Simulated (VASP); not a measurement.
# Pb (I4/mmm) in VASP: relaxation of cell and atoms with PBE

Aim: the relaxation of cell and atoms of Pb with PBE.

Program: VASP 6.6.1. These are calculated values, not measurements. Logs are shortened: lines on timing, memory, paths and dates and some standing lists are left out, and cuts for length are marked.

## 1. The cell of the first run

The structure is tetragonal, space group I4/mmm (No. 139). The conventional cell has a = 3.160 Å, b = 3.160 Å, c = 2.954 Å, α = 90.00°, β = 90.00°, γ = 90.00°. Pb (site symmetry 4/mmm) has 14 Pb at 2.68 to 3.16 Å within 3.5 Å.

## 2. Relaxation of cell and atoms, PBE

The input, INCAR:

```
ALGO = Fast
EDIFF = 1E-6
EDIFFG = -0.05
ENCUT = 600
GGA = PE
IBRION = 2
ISIF = 3
ISMEAR = 0
LASPH = True
LCHARG = False
LREAL = False
LWAVE = False
NELM = 80
NSW = 80
PREC = Accurate
SIGMA = 0.1
```

The input, KPOINTS:

```
k-points
0
Gamma
  10 10 10
```

The input, POSCAR:

```
Pb
1.0
   -1.5798850211      1.5798850211      1.4771218122
    1.5798850211     -1.5798850211      1.4771218122
    1.5798850211      1.5798850211     -1.4771218122
Pb
1
Direct
    0.0000000000      0.0000000000      0.0000000000
```

Potentials or basis: VASP PAW PBE potentials, release 64 (Pb_d).

Command:

```sh
cat potpaw_PBE.64/Pb_d/POTCAR > POTCAR
mpirun -np 1 vasp_std > vasp.out
```

OUTCAR:

```text
EDIFF = 1E-6
   EDIFFG = -0.05
   ENCUT = 600
   GGA = PE
   IBRION = 2
   ISIF = 3
   ISMEAR = 0
   LASPH = True
   LREAL = False
   NELM = 80
   NSW = 80
   PREC = Accurate

 ion  position               nearest neighbor table
   1  0.000  0.000  0.000-

  LATTYP: Found a body centered tetragonal cell.
 ALAT       =     3.1597700422
 C/A-ratio  =     0.9349552610

  Lattice vectors:

 A1 = (  -1.5798850211,   1.5798850211,   1.4771218122)
 A2 = (   1.5798850211,  -1.5798850211,   1.4771218122)
 A3 = (   1.5798850211,   1.5798850211,  -1.4771218122)

Analysis of symmetry for initial positions (statically):
=====================================================================
 Subroutine PRICEL returns:
 Original cell was already a primitive cell.

 Routine SETGRP: Setting up the symmetry group for a
 body centered tetragonal supercell.

 Subroutine GETGRP returns: Found 16 space group operations
 (whereof 16 operations were pure point group operations)
 out of a pool of 16 trial point group operations.

The static configuration has the point symmetry D_4h.

Analysis of symmetry for dynamics (positions and initial velocities):
=====================================================================
 Subroutine PRICEL returns:
 Original cell was already a primitive cell.

 Routine SETGRP: Setting up the symmetry group for a
 body centered tetragonal supercell.

 Subroutine GETGRP returns: Found 16 space group operations
 (whereof 16 operations were pure point group operations)
 out of a pool of 16 trial point group operations.

The dynamic configuration has the point symmetry D_4h.

 Subroutine INISYM returns: Found 16 space group operations
 (whereof 16 operations are pure point group operations),
 and found     1 'primitive' translations

----------------------------------------------------------------------------------------

                                     Primitive cell

  volume of cell :      14.7478

  direct lattice vectors                    reciprocal lattice vectors
    -1.579885021  1.579885021  1.477121812     0.000000000  0.316478727  0.338496119
     1.579885021 -1.579885021  1.477121812     0.316478727  0.000000000  0.338496119
     1.579885021  1.579885021 -1.477121812     0.316478727  0.316478727  0.000000000

  length of vectors
     2.678425322  2.678425322  2.678425322     0.463398756  0.463398756  0.447568508

  position of ions in fractional coordinates (direct lattice)
     0.000000000  0.000000000  0.000000000

  ion indices of the primitive-cell ions
   primitive index   ion index
                 1           1

----------------------------------------------------------------------------------------

 KPOINTS: k-points

Automatic generation of k-mesh.
 Grid dimensions read from file:
 generate k-points for:   10   10   10

 Generating k-lattice:

  Cartesian coordinates                     Fractional coordinates (reciprocal lattice)
     0.000000000  0.031647873  0.033849612     0.100000000  0.000000000  0.000000000
     0.031647873  0.000000000  0.033849612     0.000000000  0.100000000  0.000000000
     0.031647873  0.031647873  0.000000000     0.000000000  0.000000000  0.100000000

  Length of vectors
     0.046339876  0.046339876  0.044756851

  Shift w.r.t. Gamma in fractional coordinates (k-lattice)
     0.000000000  0.000000000  0.000000000

 Subroutine IBZKPT returns following result:
 ===========================================

 Found    102 irreducible k-points:

 Following reciprocal coordinates:
            Coordinates               Weight
  0.000000  0.000000  0.000000      1.000000
  0.100000  0.000000 -0.000000      8.000000
  0.200000  0.000000 -0.000000      8.000000
  0.300000 -0.000000  0.000000      8.000000
  0.400000 -0.000000  0.000000      8.000000
  0.500000  0.000000 -0.000000      4.000000
[... 16 lines left out ...]
  0.300000  0.300000  0.000000      8.000000
  0.400000  0.300000  0.000000     16.000000
 [... further k-points ...]
   k-points           NKPTS =    102   k-points in BZ     NKDIM =    102   number of bands    NBANDS=     11
   number of dos      NEDOS =    301   number of ions     NIONS =      1
   total plane-waves  NPLWV =  13824
   dimension x,y,z NGX =    24 NGY =   24 NGZ =   24
   dimension x,y,z NGXF=    48 NGYF=   48 NGZF=   48
   ions per type =               1
   NGX,Y,Z   is equivalent  to a cutoff of  14.90, 14.90, 14.90 a.u.
   NGXF,Y,Z  is equivalent  to a cutoff of  29.79, 29.79, 29.79 a.u.
 SYSTEM =  unknown system
   PREC   = accura    normal or accurate (medium, high low for compatibility)
   ISTART =      0    job   : 0-new  1-cont  2-samecut
   ICHARG =      2    charge: 1-file 2-atom 10-const
   ISPIN  =      1    spin polarized calculation?
   LNONCOLLINEAR =      F non collinear calculations
   LSORBIT =      F    spin-orbit coupling
   LASPH  =      T    aspherical Exc in radial PAW
   ENCUT  =  600.0 eV  44.10 Ry    6.64 a.u.   5.35  5.35  5.35*2*pi/ulx,y,z
   NELM   =     80;   NELMIN=  2; NELMDL= -5     # of ELM steps
   EDIFF  = 0.1E-05   stopping-criterion for ELM
   LREAL  =      F    real-space projection
   EDIFFG = -.5E-01   stopping-criterion for IOM
   NSW    =     80    number of steps for IOM
   IBRION =      2    ionic relax: 0-MD 1-quasi-New 2-CG
   NFREE  =      1    steps in history (QN), initial steepest desc. (CG)
   ISIF   =      3    stress and relaxation
   ISYM   =      2    0-nonsym 1-usesym 2-fastsym
   POTIM  = 0.5000    time-step for ionic-motion
   TEBEG  =    0.0;   TEEND  =   0.0 temperature during run
   PSTRESS=    0.0 pullay stress
   NELECT =      14.0000    total number of electrons
   NUPDOWN=      -1.0000    fix difference up-down
   EMIN   =  10.00;   EMAX   =-10.00  energy-range for DOS
   EFERMI =   0.00;   METHOD = LEGACY
   ISMEAR =     0;   SIGMA  =   0.10  broadening in eV -4-tet -1-fermi 0-gaus
   EFERMI_NEDOS =   21; number of points for ismear=-14 and -15
   IALGO  =     68    algorithm
   IMIX   =      4    mixing-type and parameters
     AMIX     =   0.40;   BMIX     =  1.00
     AMIX_MAG =   1.60;   BMIX_MAG =  1.00
  volume/ion in A,a.u.               =      14.75        99.52
  Fermi-wavevector in a.u.,A,eV,Ry     =   1.608947  3.040469 35.221547  2.588711
  Thomas-Fermi vector in A             =   2.704735
   LORBIT       =      0    0 simple, 1 ext, 2 COOP (PROOUT), +10 PAW based schemes
   GGA     = PE    functional components
   LHFCALC =     F    Hartree Fock is set to
   AEXX    =    0.0000 exact exchange contribution
   IVDW    =     0    specifies the selected vdW correction
   LEPSILON=     F    determine dielectric tensor
   LRPA    =     F    only Hartree local field effects (RPA)
 conjugate gradient relaxation of ions
 non-spin polarized calculation
 RMM-DIIS sequential band-by-band and
 Gauss-broadening in eV      SIGMA  =   0.10
  energy-cutoff  :      600.00
  volume of cell :       14.75
 maximum number of plane-waves:       506
 NGX is ok and might be reduce to    24
   NGX = 11   NGY = 11   NGZ = 11

--------------------------------------- Ionic step        1  -------------------------------------------

 number of electron      13.9999998 magnetization

 Free energy of the ion-electron system (eV)
  ---------------------------------------------------
  ext. energy  EPLUGINS =         0.00000000
  ---------------------------------------------------
  free energy    TOTEN  =         1.53954094 eV

  energy without entropy =        1.54152742  energy(sigma->0) =        1.54053418

 E-fermi :  19.6561     XC(G=0): -14.1828

 val. band max:       19.5177543251   @ k =   0.5000   0.5000   0.4000
 cond. band min:      19.6709955161   @ k =  -0.3000   0.3000   0.1000
 fundamental gap:      0.1532411910
 Fermi energy:        19.6560727024

 k-point     1 :       0.0000    0.0000    0.0000
  band No.  band energies     occupation
      1      -0.4408      2.00000
      2      -0.2317      2.00000
      3      -0.1335      2.00000
      4      -0.1335      2.00000
      5       0.9480      2.00000
      6       1.3156      2.00000
      7      29.2779      0.00000
      8      29.2779      0.00000
      9      30.7677      0.00000
     10      35.4087      0.00000
     11      35.4166      0.00000
[... 356 lines left out ...]
--------------------------------------- Ionic step        2  -------------------------------------------

 number of electron      14.0000023 magnetization

 E-fermi :  -0.0817     XC(G=0):  -5.6177

 val. band max:       -0.0827692003   @ k =  -0.4000  -0.4000   0.3000
 cond. band min:      -0.0755584308   @ k =  -0.3000   0.5000   0.3000
 fundamental gap:      0.0072107695
 Fermi energy:        -0.0816571233

 k-point     1 :       0.0000    0.0000    0.0000
  band No.  band energies     occupation
      1     -18.3005      2.00000
      2     -18.3005      2.00000
      3     -18.2998      2.00000
      4     -18.2583      2.00000
      5     -18.0813      2.00000
      6       1.0141      0.00000
      7       1.0141      0.00000
      8       1.0447      0.00000
      9       2.1677      0.00000
     10       7.6547      0.00000
     11       8.0434      0.00000
[... 385 lines left out ...]
  FREE ENERGIE OF THE ION-ELECTRON SYSTEM (eV)
  ---------------------------------------------------
  free  energy   TOTEN  =         2.3660995015 eV

  energy  without entropy=        2.3698650651  energy(sigma->0) =        2.36798228

 E-fermi :   3.9817     XC(G=0):  -8.6018

 val. band max:        3.9746387478   @ k =  -0.3000  -0.4000   0.2000
 cond. band min:       3.9827917674   @ k =   0.4000   0.3000   0.1000
 fundamental gap:      0.0081530196
 Fermi energy:         3.9817054486

 k-point     1 :       0.0000    0.0000    0.0000
  band No.  band energies     occupation
      1     -13.0986      2.00000
      2     -13.0892      2.00000
      3     -13.0892      2.00000
      4     -13.0181      2.00000
      5     -13.0044      2.00000
      6      -5.9440      2.00000
      7       8.8208      0.00000
      8       8.8208      0.00000
      9       9.0213      0.00000
     10      11.2527      0.00000
     11      14.2034      0.00000
[... 310 lines left out ...]
  band No.  band energies     occupation
      1     -13.0964      2.00000
      2     -13.0447      2.00000
      3     -13.0299      2.00000
      4     -13.0098      2.00000
      5     -12.9929      2.00000
      6      -3.6394      2.00000
      7       2.3336      2.00000
      8       3.2867      2.00000
      9       7.0573      0.00000
     10      11.7699      0.00000
     11      13.8601      0.00000

 [... further k-points ...]

[... ionic steps 4 to 17 ...]

--------------------------------------- Ionic step       18  -------------------------------------------

 number of electron      13.9999999 magnetization

 E-fermi :   6.9570     XC(G=0): -10.0479

 val. band max:        6.9120455986   @ k =   0.2000   0.2000   0.2000
 cond. band min:       6.9673812974   @ k =  -0.4000  -0.4000   0.1000
 fundamental gap:      0.0553356988
 Fermi energy:         6.9569527456

 k-point     1 :       0.0000    0.0000    0.0000
  band No.  band energies     occupation
      1     -10.1805      2.00000
      2     -10.0685      2.00000
      3     -10.0685      2.00000
      4     -10.0073      2.00000
      5      -9.8723      2.00000
      6      -4.6167      2.00000
      7      13.5369      0.00000
      8      13.5369      0.00000
      9      15.3955      0.00000
     10      17.4092      0.00000
     11      18.2131      0.00000
[... 391 lines left out ...]
--------------------------------------- Ionic step       20  -------------------------------------------

 number of electron      14.0000005 magnetization

 Free energy of the ion-electron system (eV)
  ---------------------------------------------------
  ext. energy  EPLUGINS =         0.00000000
  ---------------------------------------------------
  free energy    TOTEN  =        -3.51616047 eV

  energy without entropy =       -3.51234420  energy(sigma->0) =       -3.51425234

 E-fermi :   6.7841     XC(G=0):  -9.9683

 val. band max:        6.7355036666   @ k =   0.2000   0.2000   0.2000
 cond. band min:       6.8002352090   @ k =   0.4000   0.3000   0.1000
 fundamental gap:      0.0647315425
 Fermi energy:         6.7840524701

 k-point     1 :       0.0000    0.0000    0.0000
  band No.  band energies     occupation
      1     -10.3464      2.00000
      2     -10.2369      2.00000
      3     -10.2369      2.00000
      4     -10.1836      2.00000
      5     -10.0519      2.00000
      6      -4.6905      2.00000
      7      13.2156      0.00000
      8      13.2156      0.00000
      9      15.0747      0.00000
     10      17.0138      0.00000
     11      18.0083      0.00000
[... 350 lines left out ...]
  FREE ENERGIE OF THE ION-ELECTRON SYSTEM (eV)
  ---------------------------------------------------
  free  energy   TOTEN  =        -3.5161604714 eV

  energy  without entropy=       -3.5123442050  energy(sigma->0) =       -3.51425234

 reached required accuracy - stopping structural energy minimisation
```

Wall time 4.4 min (1 thread of AMD EPYC 9R45 (Zen 5), shared host); peak memory 0.14 GiB.

What came out:

- Free energy: -3.5162 eV
- Relaxed volume: 31.70 Å³/atom
- Relaxed cell: a = 3.475 Å, b = 3.475 Å, c = 3.475 Å, α = 105.20°, β = 105.20°, γ = 118.41°
- Space group after relaxing (to 0.1 Å): I4/mmm (No. 139)
- Pressure after relaxing: -0.1 GPa
- Band gap on the k mesh: zero (bands 7 and 8 overlap by 8.02 eV)

Final structure:
```
CELL_PARAMETERS angstrom
-2.11066 2.11066 1.77902
2.11066 -2.11066 1.77902
2.11066 2.11066 -1.77902
ATOMIC_POSITIONS crystal
Pb 0.00000 0.00000 0.00000
```

Caveat: the volume moved by over 15 % at a fixed basis, so the end points are rough; spin-orbit coupling is left out, which moves the levels of the heavy elements.

The gap in the log of VASP goes by the Fermi energy; the results here count the filled bands.